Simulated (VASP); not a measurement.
Write the native input for VASP 6.6.1 that does the following.

```
Task                   : single point
Functional             : LDA
Potentials or basis    : VASP PAW LDA potentials, release 64 (Cs_sv)
Cutoff                 : 520 eV
k mesh                 : 8 × 8 × 3
Occupations            : fermi-dirac, width 0.1 eV
Spin                   : no spin polarisation
Dipole correction      : no
Further INCAR settings : ALGO = Normal; EDIFF = 1e-06; NBANDS = 26
```

The structure of Cs lies in POSCAR:

```
Cs
1.0
    5.3356927197      0.0000000000      0.0000000000
   -2.6678463598      4.6208454420      0.0000000000
    0.0000000000      0.0000000000     17.4849005035
Cs
4
Direct
    0.0000000000      1.0000000000      0.0000000000
    0.0000000000      1.0000000000      0.5000000000
    0.3333333333      0.6666666667      0.2500000000
    0.6666666667      0.3333333333      0.7500000000
```

This isn't the form of Cs at room conditions, which is bcc.

The input as run:

INCAR

```
SYSTEM = Cs
  PREC = Accurate
  ENCUT = 520
  EDIFF = 1E-6
  ISMEAR = -1
  SIGMA = 0.1
  LREAL = .False.
  LASPH = .True.
  NELM = 100
  ALGO = Normal
  ISIF = 2
  LWAVE = .False.
  LCHARG = .False.
  NBANDS = 26
```

KPOINTS

```
Automatic mesh
0
Gamma
  8 8 3
  0 0 0
```

Potentials or basis: VASP PAW LDA potentials, release 64 (Cs_sv).

The run is started by

```bash
$ cat potpaw_LDA.64/Cs_sv/POTCAR > POTCAR
$ mpirun -np 1 vasp_std > vasp.out
```

Results of the run:

| Item | Value |
| --- | --- |
| Pressure | -0.2 GPa |
| Band gap on the k mesh | zero (bands 18 and 19 overlap by 1.63 eV) |

Caveat: spin-orbit coupling is left out, which moves the levels of the heavy elements.

Run time: 100 s on 1 thread of Intel(R) Xeon(R) 6975P-C (Granite Rapids), on a shared host, peak memory 0.45 GiB.
